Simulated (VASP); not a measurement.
Rh, 1 atom in the cell. The structure is cubic, space group Fm-3m (No. 225). The conventional cell has a = 3.796 Å, b = 3.796 Å, c = 3.796 Å, α = 90.00°, β = 90.00°, γ = 90.00°. Within 3.5 Å of Rh (site symmetry m-3m) lie 12 Rh at 2.68 Å. 

```yaml
Program: VASP 6.6.1
Task: single point
Functional: HF
Potentials_or_basis: VASP PAW PBE potentials, release 64 (Rh_pv)
Cutoff: 450 eV
k_mesh: 6 × 6 × 6
Occupations: fermi-dirac, width 0.05 eV
Spin: no spin polarisation
Dipole_correction: no
Grid_for_exact_exchange_PRECFOCK: Normal
Second_try: not_converged
Further_INCAR_settings: ALGO = All; EDIFF = 1e-06; NBANDS = 14
Share_of_exact_exchange: 1
```

Potentials or basis: VASP PAW PBE potentials, release 64 (Rh_pv).

Run with:

```console
$ cat potpaw_PBE.64/Rh_pv/POTCAR > POTCAR
$ cp INCAR.step1 INCAR
$ mpirun -np 4 vasp_std > vasp.out
$ cp INCAR.step2 INCAR
$ mpirun -np 4 vasp_std > vasp.out
```

Hardware: 4 MPI ranks on Intel(R) Xeon(R) Platinum 8259CL CPU @ 2.50GHz (Skylake/Cascade Lake), on a shared host.

Question: Estimate the wall time of this run.

Answer: Run time: 58 min on 4 MPI ranks on Intel(R) Xeon(R) Platinum 8259CL CPU @ 2.50GHz (Skylake/Cascade Lake) (shared host), peak memory 0.12 GiB a rank. Counts: k points 16.
